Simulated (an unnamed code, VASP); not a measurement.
# InP: VASP beside the unnamed code

The input INCAR:

```
ALGO = Normal ; EDIFF = 1E-6
ENCUT = 520 ; GGA = PS
ISIF = 2 ; ISMEAR = -1
LASPH = T ; LCHARG = F
LREAL = F ; LWAVE = F
NBANDS = 16 ; NELM = 100
PREC = Accurate ; SIGMA = 0.05
```

KPOINTS

```
k-points
0
Gamma
  8 8 8
```

Contents of POSCAR:

```
InP
1.0
    0.0000000000      2.8231386496      2.8231386496
    2.8231386496      0.0000000000      2.8231386496
    2.8231386496      2.8231386496      0.0000000000
In P
1 1
Direct
    0.0000000000      0.0000000000      0.0000000000
    0.5000000000      0.5000000000      0.5000000000
```

File input.yaml:

```yaml
crystal:
  lattice:
    - [0.0, 2.8231386496, 2.8231386496]
    - [2.8231386496, 0.0, 2.8231386496]
    - [2.8231386496, 2.8231386496, 0.0]
  atoms:
    - { symbol: In, position: [0.0, 0.0, 0.0] }
    - { symbol: P, position: [0.5, 0.5, 0.5] }
hamiltonian:
  xc: pbesol
  pseudopotentials: { kind: paw }
kpoints:
  mp_grid: { grid: [8, 8, 8] }
scf:
  occupations: { method: fermi_dirac, width: 0.05 }
output:
  forces: true
  stress: true
  eigenvalues: true
```

Alike in both runs: task single point; functional PBEsol; k mesh 8 × 8 × 8; occupations fermi-dirac, width 0.05 eV; no spin polarisation.

|  | VASP | unnamed code |
| --- | --- | --- |
| version | VASP 6.6.1 | unnamed code |
| potentials or method | VASP PAW PBE potentials, release 64 (In_d, P) | unnamed-code PAW |
| plane-wave cutoff (eV) | 520 | 420 |
| valence electrons in the cell | 18 | 18 |

|  | VASP | unnamed code | unnamed code less VASP |
| --- | --- | --- | --- |
| gap on the k mesh at the Fermi level (eV) | none | none | - |
| pressure (GPa) | -6.7 | -6.7 | -0.03 |

VASP's potentials were made for PBE, not for PBEsol. A gap of «none» marks a metal or a gap that the smearing closes.

How long it took:

- unnamed code: 1.4 s of wall time on 2 threads of an Arm Neoverse N1, started by `dft run input.yaml --threads 2 --pin off --max-ram 5632MiB --backend cpu --events-out ev --progress --plain --runs-dir out`.

Each run was timed once on a host shared with other jobs, which can slow it. A time includes anything else that the run computed. The unnamed code was a development build.
